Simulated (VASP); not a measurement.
Crystal: SnO.

```
Sn O
1.0
     3.86388    0.00000    0.00000
     0.00000    3.86388    0.00000
     0.00000    0.00000    4.95122
Sn O
2 2
Cartesian
  1.9319 0.0000 3.7858
  0.0000 1.9319 1.1654
  0.0000 0.0000 0.0000
  1.9319 1.9319 0.0000
```

Base run:

```yaml
Program: VASP 6.6.1
Functional: b88 exchange, pbe correlation
Potentials_or_basis: VASP PAW PBE potentials, release 64 (Sn_d, O_h)
Cutoff: 1340 eV
k_mesh: 7 × 7 × 6
Occupations: fermi-dirac, width 0.05 eV
Spin: no spin polarisation
```

Its results: band gap on the k mesh 0.54 eV (least direct gap 2.01 eV); pressure -0.2 GPa; largest force 0.117 eV/Å.

Question: The run is repeated on the same cell with these changes: functional from b88 exchange, pbe correlation to BLYP. What comes out?

Answer: Band gap on the k mesh 0.70 eV (least direct gap 2.15 eV); pressure 4.3 GPa; largest force 0.102 eV/Å.

Caveats: semilocal functionals underestimate gaps, and a narrow one can read as zero; the PAW data sets were made with another functional, which shifts forces and pressure a little; spin-orbit coupling is left out, which moves the levels of the heavy elements; the cell stands under pressure (at least some runs).

A k mesh can miss the band edges.

Cost: of two timed runs behind this (inputs of 4 atoms), the shorter took 2.9 min of wall time and the longer 4 min, on one MPI rank of AMD EPYC 7R43 (Zen 3) or Intel Xeon 6975P-C (Granite Rapids). Of these: BLYP single point, 2.9 min. Launch command: `mpirun -np 1 vasp_std > vasp.out`. The hosts were shared, so the times are rough.
